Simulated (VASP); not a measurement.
Set up this calculation in VASP 6.6.1, as the native input.

- Task: single point
- Functional: LDA
- Potentials or basis: VASP PAW LDA potentials, release 64 (Th, S)
- Cutoff: 520 eV
- k mesh: 10 × 10 × 4
- Occupations: gaussian, width 0.05 eV
- Spin: no spin polarisation
- Dipole correction: no
- Further INCAR settings: ALGO = Normal; EDIFF = 1e-07; NBANDS = 26

The structure of ThS lies in POSCAR:

```
ThS
1.0
    3.6272960248      0.0000000000      0.0000000000
   -1.8136480124      3.1413305045      0.0000000000
    0.0000000000      0.0000000000      7.8877828974
Th S
2 2
Direct
    0.0000000000      0.0000000000      0.0000000000
    0.0000000000      0.0000000000      0.5000000000
    0.3333333333      0.6666666667      0.2500000000
    0.6666666667      0.3333333333      0.7500000000
```

These files were run (other wordings do the same):

INCAR

```
  PREC = Accurate
  ENCUT = 520
  EDIFF = 1E-7
  ISMEAR = 0
  SIGMA = 0.05
  LREAL = F
  LASPH = T
  NELM = 100
  ALGO = Normal
  ISIF = 2
  LWAVE = F
  LCHARG = F
  NBANDS = 26
```

KPOINTS

```
Automatic mesh
0
Gamma
  10 10 4
```

Potentials or basis: VASP PAW LDA potentials, release 64 (Th, S).

The run is started by

```sh
$ cat potpaw_LDA.64/Th/POTCAR potpaw_LDA.64/S/POTCAR > POTCAR
$ mpirun -np 1 vasp_std > vasp.out
```

Results of the run:

```json
{
 "Pressure": "0.4 GPa",
 "Band gap on the k mesh": "zero (bands 18 and 19 overlap by 0.55 eV)"
}
```

Caveat: spin-orbit coupling is left out, which moves the levels of the heavy elements.

Run time: 110 s on 1 thread of Intel(R) Xeon(R) Platinum 8259CL CPU @ 2.50GHz (Skylake/Cascade Lake), with other jobs on the host, peak memory 0.24 GiB.
